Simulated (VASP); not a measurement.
# MgCd2S3 (I-4m2) in VASP: notebook

MgCd2S3 is run at these levels: PBE; tasks: single point, relaxation of cell and atoms, relaxation of shape and atoms at fixed volume.

Everything below comes from runs of VASP 6.6.1. Logs are shortened: lines on timing, memory, paths and dates and some standing lists are left out, and cuts for length are marked.

### Step 1. The cell of the first run

It takes space group I-4m2 (No. 119, tetragonal). Conventional cell: a = 4.001 Å, b = 4.001 Å, c = 16.973 Å, α = 90.00°, β = 90.00°, γ = 90.00°. Mg (site symmetry -4m2) has 4 S at 2.45 Å within 3.2 Å. Within 3.2 Å of Cd (site symmetry 2mm) lie 4 S at 2.45 Å. Within 3.2 Å of S (site symmetry -4m2) lie 4 Cd at 2.45 Å. Within 3.2 Å of S (site symmetry 2mm) lie 2 Mg at 2.45 Å and 2 Cd at 2.45 Å.

### Step 2. Single point, PBE

INCAR reads:

```
ALGO     = Normal         # electronic algorithm
EDIFF    = 1E-7           # SCF threshold, eV
ENCUT    = 520            # plane-wave cutoff, eV
GGA      = PE             # functional
ISIF     = 2              # what is computed and relaxed
ISMEAR   = 0              # smearing method
LASPH    = True           # aspherical terms in the spheres
LCHARG   = True           # write CHGCAR
LELF     = True           # ELF
LREAL    = False          # projectors in reciprocal space
LVHAR    = True         
LWAVE    = False          # write WAVECAR
NBANDS   = 31             # bands
NELM     = 80             # most SCF steps
PREC     = Accurate       # precision mode
SIGMA    = 0.1            # smearing width, eV
```

KPOINTS reads:

```
k-points
0
Gamma
  6 6 6
```

POSCAR reads:

```
MgCd2S3
1.0
   -2.0002748900      2.0002748900      8.4864476400
    2.0002748900     -2.0002748900      8.4864476400
    2.0002748900      2.0002748900     -8.4864476400
Mg Cd S
1 2 3
Direct
    0.0000000000      0.0000000000      0.0000000000
    0.3333333300      0.3333333300      0.0000000000
    0.6666666700      0.6666666700      0.0000000000
    0.2500000000      0.7500000000      0.5000000000
    0.5833333300      0.0833333300      0.5000000000
    0.9166666700      0.4166666700      0.5000000000
```

Potentials or basis: VASP PAW PBE potentials, release 64 (Mg, Cd, S).

Launch:

```sh
$ cat potpaw_PBE.64/Mg/POTCAR potpaw_PBE.64/Cd/POTCAR potpaw_PBE.64/S/POTCAR > POTCAR
$ mpirun -np 1 vasp_std > vasp.out
```

OUTCAR:

```text
EDIFF = 1E-7
   ENCUT = 520
   GGA = PE
   ISIF = 2
   ISMEAR = 0
   LASPH = True
   LREAL = False
   NELM = 80
   PREC = Accurate

 ion  position               nearest neighbor table
   1  0.000  0.000  0.000-   5 2.45   6 2.45   5 2.45   6 2.45
   2  0.333  0.333  0.000-   4 2.45   4 2.45   6 2.45   6 2.45
   3  0.667  0.667  0.000-   4 2.45   4 2.45   5 2.45   5 2.45
   4  0.250  0.750  0.500-   2 2.45   3 2.45   2 2.45   3 2.45
   5  0.583  0.083  0.500-   1 2.45   1 2.45   3 2.45   3 2.45
   6  0.917  0.417  0.500-   1 2.45   1 2.45   2 2.45   2 2.45

  LATTYP: Found a body centered tetragonal cell.
 ALAT       =     4.0005497800
 C/A-ratio  =     4.2426406903

  Lattice vectors:

 A1 = (  -2.0002748900,   2.0002748900,   8.4864476400)
 A2 = (   2.0002748900,  -2.0002748900,   8.4864476400)
 A3 = (   2.0002748900,   2.0002748900,  -8.4864476400)

Analysis of symmetry for initial positions (statically):
=====================================================================
 Subroutine PRICEL returns:
 Original cell was already a primitive cell.

 Routine SETGRP: Setting up the symmetry group for a
 body centered tetragonal supercell.

 Subroutine GETGRP returns: Found  8 space group operations
 (whereof  8 operations were pure point group operations)
 out of a pool of 16 trial point group operations.

The static configuration has the point symmetry D_2d.

Analysis of symmetry for dynamics (positions and initial velocities):
=====================================================================
 Subroutine PRICEL returns:
 Original cell was already a primitive cell.

 Routine SETGRP: Setting up the symmetry group for a
 body centered tetragonal supercell.

 Subroutine GETGRP returns: Found  8 space group operations
 (whereof  8 operations were pure point group operations)
 out of a pool of 16 trial point group operations.

The dynamic configuration has the point symmetry D_2d.

 Subroutine INISYM returns: Found  8 space group operations
 (whereof  8 operations are pure point group operations),
 and found     1 'primitive' translations

----------------------------------------------------------------------------------------

                                     Primitive cell

  volume of cell :     135.8205

  direct lattice vectors                    reciprocal lattice vectors
    -2.000274890  2.000274890  8.486447640     0.000000000  0.249965643  0.058917467
     2.000274890 -2.000274890  8.486447640     0.249965643  0.000000000  0.058917467
     2.000274890  2.000274890 -8.486447640     0.249965643  0.249965643  0.000000000

  length of vectors
     8.945501261  8.945501261  8.945501261     0.256815285  0.256815285  0.353504803

  position of ions in fractional coordinates (direct lattice)
     0.000000000  0.000000000  0.000000000
     0.333333330  0.333333330  0.000000000
     0.666666670  0.666666670  0.000000000
     0.250000000  0.750000000  0.500000000
     0.583333330  0.083333330  0.500000000
     0.916666670  0.416666670  0.500000000

  ion indices of the primitive-cell ions
   primitive index   ion index
                 1           1
                 2           2
                 3           3
                 4           4
                 5           5
                 6           6

----------------------------------------------------------------------------------------

 KPOINTS: k-points

Automatic generation of k-mesh.
 Grid dimensions read from file:
 generate k-points for:    6    6    6

 Generating k-lattice:

  Cartesian coordinates                     Fractional coordinates (reciprocal lattice)
     0.000000000  0.041660941  0.009819578     0.166666667  0.000000000  0.000000000
     0.041660941  0.000000000  0.009819578     0.000000000  0.166666667  0.000000000
     0.041660941  0.041660941  0.000000000     0.000000000  0.000000000  0.166666667

  Length of vectors
     0.042802548  0.042802548  0.058917467

  Shift w.r.t. Gamma in fractional coordinates (k-lattice)
     0.000000000  0.000000000  0.000000000

 Subroutine IBZKPT returns following result:
 ===========================================

 Found     30 irreducible k-points:

 Following reciprocal coordinates:
            Coordinates               Weight
  0.000000  0.000000  0.000000      1.000000
  0.166667  0.000000 -0.000000      8.000000
  0.333333 -0.000000  0.000000      8.000000
  0.500000 -0.000000  0.000000      4.000000
  0.166667  0.166667  0.000000      8.000000
  0.333333  0.166667  0.000000     16.000000
[... 16 lines left out ...]
 -0.333333 -0.333333  0.166667      8.000000
 -0.166667 -0.333333  0.166667      8.000000
 [... further k-points ...]
   k-points           NKPTS =     30   k-points in BZ     NKDIM =     30   number of bands    NBANDS=     31
   number of dos      NEDOS =    301   number of ions     NIONS =      6
   total plane-waves  NPLWV = 343000
   dimension x,y,z NGX =    70 NGY =   70 NGZ =   70
   dimension x,y,z NGXF=   140 NGYF=  140 NGZF=  140
   ions per type =               1   2   3
   NGX,Y,Z   is equivalent  to a cutoff of  13.01, 13.01, 13.01 a.u.
   NGXF,Y,Z  is equivalent  to a cutoff of  26.02, 26.02, 26.02 a.u.
 SYSTEM =  unknown system
   PREC   = accura    normal or accurate (medium, high low for compatibility)
   ISTART =      0    job   : 0-new  1-cont  2-samecut
   ICHARG =      2    charge: 1-file 2-atom 10-const
   ISPIN  =      1    spin polarized calculation?
   LNONCOLLINEAR =      F non collinear calculations
   LSORBIT =      F    spin-orbit coupling
   LASPH  =      T    aspherical Exc in radial PAW
   ENCUT  =  520.0 eV  38.22 Ry    6.18 a.u.  16.63 16.63 16.63*2*pi/ulx,y,z
   NELM   =     80;   NELMIN=  2; NELMDL= -5     # of ELM steps
   EDIFF  = 0.1E-06   stopping-criterion for ELM
   LREAL  =      F    real-space projection
   EDIFFG = 0.1E-05   stopping-criterion for IOM
   NSW    =      0    number of steps for IOM
   IBRION =     -1    ionic relax: 0-MD 1-quasi-New 2-CG
   NFREE  =      0    steps in history (QN), initial steepest desc. (CG)
   ISIF   =      2    stress and relaxation
   ISYM   =      2    0-nonsym 1-usesym 2-fastsym
   POTIM  = 0.5000    time-step for ionic-motion
   TEBEG  =    0.0;   TEEND  =   0.0 temperature during run
   PSTRESS=    0.0 pullay stress
   NELECT =      44.0000    total number of electrons
   NUPDOWN=      -1.0000    fix difference up-down
   EMIN   =  10.00;   EMAX   =-10.00  energy-range for DOS
   EFERMI =   0.00;   METHOD = LEGACY
   ISMEAR =     0;   SIGMA  =   0.10  broadening in eV -4-tet -1-fermi 0-gaus
   EFERMI_NEDOS =   21; number of points for ismear=-14 and -15
   IALGO  =     38    algorithm
   IMIX   =      4    mixing-type and parameters
     AMIX     =   0.40;   BMIX     =  1.00
     AMIX_MAG =   1.60;   BMIX_MAG =  1.00
  volume/ion in A,a.u.               =      22.64       152.76
  Fermi-wavevector in a.u.,A,eV,Ry     =   1.124356  2.124725 17.200174  1.264177
  Thomas-Fermi vector in A             =   2.261028
   LORBIT       =      0    0 simple, 1 ext, 2 COOP (PROOUT), +10 PAW based schemes
   GGA     = PE    functional components
   LHFCALC =     F    Hartree Fock is set to
   AEXX    =    0.0000 exact exchange contribution
   IVDW    =     0    specifies the selected vdW correction
   LEPSILON=     F    determine dielectric tensor
   LRPA    =     F    only Hartree local field effects (RPA)
 non-spin polarized calculation
 Gauss-broadening in eV      SIGMA  =   0.10
  energy-cutoff  :      520.00
  volume of cell :      135.82
 maximum number of plane-waves:      3707
 NGX is ok and might be reduce to    70

 number of electron      44.0000002 magnetization

 Free energy of the ion-electron system (eV)
  ---------------------------------------------------
  ext. energy  EPLUGINS =         0.00000000
  ---------------------------------------------------
  free energy    TOTEN  =       -20.35079681 eV

  energy without entropy =      -20.35079681  energy(sigma->0) =      -20.35079681

 E-fermi :   2.3052     XC(G=0):  -9.1902

 val. band max:        1.8593373614   @ k =   0.0000   0.0000   0.0000
 cond. band min:       3.8055207440   @ k =   0.0000   0.0000   0.0000
 fundamental gap:      1.9461833826
 Fermi energy:         2.3052381239

 k-point     1 :       0.0000    0.0000    0.0000
  band No.  band energies     occupation
      1     -10.6753      2.00000
      2     -10.1561      2.00000
      3      -9.9502      2.00000
      4      -5.8766      2.00000
      5      -5.8766      2.00000
      6      -5.8393      2.00000
[... 23 lines left out ...]
     30       8.7928      0.00000
     31      10.4218      0.00000

 k-point     2 :       0.1667    0.0000   -0.0000
  band No.  band energies     occupation
      1     -10.5888      2.00000
      2     -10.1359      2.00000
      3      -9.9167      2.00000
      4      -5.8624      2.00000
      5      -5.8477      2.00000
      6      -5.8120      2.00000
[... 23 lines left out ...]
     30       9.1225      0.00000
     31       9.4137      0.00000

 k-point     3 :       0.3333   -0.0000    0.0000
  band No.  band energies     occupation
      1     -10.4079      2.00000
      2     -10.0619      2.00000
      3      -9.8840      2.00000
      4      -5.8272      2.00000
      5      -5.8127      2.00000
      6      -5.7140      2.00000
[... 23 lines left out ...]
     30       9.2484      0.00000
     31       9.4948      0.00000

 k-point     4 :       0.5000   -0.0000    0.0000
  band No.  band energies     occupation
      1     -10.3183      2.00000
      2      -9.9566      2.00000
      3      -9.9311      2.00000
      4      -5.8087      2.00000
      5      -5.7979      2.00000
      6      -5.7458      2.00000
[... 23 lines left out ...]
     30       9.3907      0.00000
     31       9.4839      0.00000

 k-point     5 :       0.1667    0.1667    0.0000
  band No.  band energies     occupation
      1     -10.5062      2.00000
      2     -10.1188      2.00000
      3      -9.8780      2.00000
      4      -5.8352      2.00000
      5      -5.8115      2.00000
      6      -5.7810      2.00000
[... 23 lines left out ...]
     30       9.2252      0.00000
     31       9.5193      0.00000
[... 542 lines left out ...]
     30       9.1515      0.00000
     31       9.4163      0.00000

 k-point    22 :      -0.1667    0.5000    0.1667
  band No.  band energies     occupation
      1     -10.3977      2.00000
      2     -10.0852      2.00000
      3      -9.8713      2.00000
      4      -5.8287      2.00000
      5      -5.8109      2.00000
      6      -5.7123      2.00000
[... 23 lines left out ...]
     30       9.1956      0.00000
     31       9.4027      0.00000

 k-point    23 :      -0.3333   -0.3333    0.1667
  band No.  band energies     occupation
      1     -10.4827      2.00000
      2     -10.1709      2.00000
      3      -9.8506      2.00000
      4      -5.8381      2.00000
      5      -5.8007      2.00000
      6      -5.7805      2.00000
[... 23 lines left out ...]
     30       9.2882      0.00000
     31       9.4377      0.00000

 k-point    24 :      -0.1667   -0.3333    0.1667
  band No.  band energies     occupation
      1     -10.5647      2.00000
      2     -10.1976      2.00000
      3      -9.8804      2.00000
      4      -5.8642      2.00000
      5      -5.8492      2.00000
      6      -5.8092      2.00000
[... 23 lines left out ...]
     30       9.0901      0.00000
     31       9.2952      0.00000

 [... further k-points ...]

------------------------ aborting loop because EDIFF is reached ----------------------------------------

  FORCE on cell =-STRESS in cart. coord.  units (eV):
  Direction    XX          YY          ZZ          XY          YZ          ZX
  --------------------------------------------------------------------------------------
  -------------------------------------------------------------------------------------
  Total        6.3722092      6.3722092      6.2627745      0.0000000      0.0000000      0.0000000
  in kB       75.1684017     75.1684017     73.8774785      0.0000000      0.0000000      0.0000000
  external PRESSURE =      74.7380939 kB  Pullay stress =       0.0000000 kB

 VOLUME and BASIS-vectors are now :
 -----------------------------------------------------------------------------
  energy-cutoff  :      520.00
  volume of cell :      135.82
      direct lattice vectors                 reciprocal lattice vectors
    -2.000274890  2.000274890  8.486447640     0.000000000  0.249965643  0.058917467
     2.000274890 -2.000274890  8.486447640     0.249965643  0.000000000  0.058917467
     2.000274890  2.000274890 -8.486447640     0.249965643  0.249965643  0.000000000

 POSITION                                       TOTAL-FORCE (eV/Angst)
 -----------------------------------------------------------------------------------
      0.00000      0.00000      0.00000         0.000000     -0.000000      0.000000
      0.00000      0.00000      5.65763         0.000000     -0.000000      0.028996
      0.00000      0.00000     11.31526         0.000000     -0.000000     -0.028996
      2.00027      0.00000      4.24322         0.000000     -0.000000      0.000000
      0.00000      2.00027      1.41441        -0.000000      0.000000     -0.964859
      0.00000      2.00027      7.07204        -0.000000      0.000000      0.964859
 -----------------------------------------------------------------------------------
    total drift:                               -0.000000      0.000000      0.000000

  FREE ENERGIE OF THE ION-ELECTRON SYSTEM (eV)
  ---------------------------------------------------
  free  energy   TOTEN  =       -20.3507968136 eV

  energy  without entropy=      -20.3507968136  energy(sigma->0) =      -20.35079681
```

Run time: 7.6 min. Hardware: 1 thread of Intel Xeon 6975P-C (Granite Rapids), shared host; peak memory 0.73 GiB.

Results:

```yaml
Free_energy: -20.3508 eV
Pressure: 7.5 GPa
Largest_force: 0.965 eV/Å
Band_gap_on_the_k_mesh: 1.95 eV
```

Forces on the atoms (eV/Å):
```
Mg   0.000  0.000  0.000
Cd   0.000  0.000  0.029
Cd   0.000  0.000 -0.029
S    0.000  0.000  0.000
S    0.000  0.000 -0.965
S    0.000  0.000  0.965
```

Levels at points of the mesh, in eV from the valence-band top:
```
           k point  band 20  band 21  band 22  band 23  band 24  band 25
(0.00, 0.00, 0.00)    -0.05     0.00     0.00     1.95     3.98     4.08
(0.50, 0.00, 0.00)    -0.74    -0.68    -0.61     3.61     4.47     5.14
(0.50, 0.50, 0.00)    -2.13    -1.89    -1.88     3.46     4.55     4.58
(0.50, 0.50, 0.50)    -0.87    -0.27    -0.27     3.25     3.57     3.68
```

Caveat: the cell stands under pressure. A k mesh can miss the band edges.

[end of part 1 of 3]
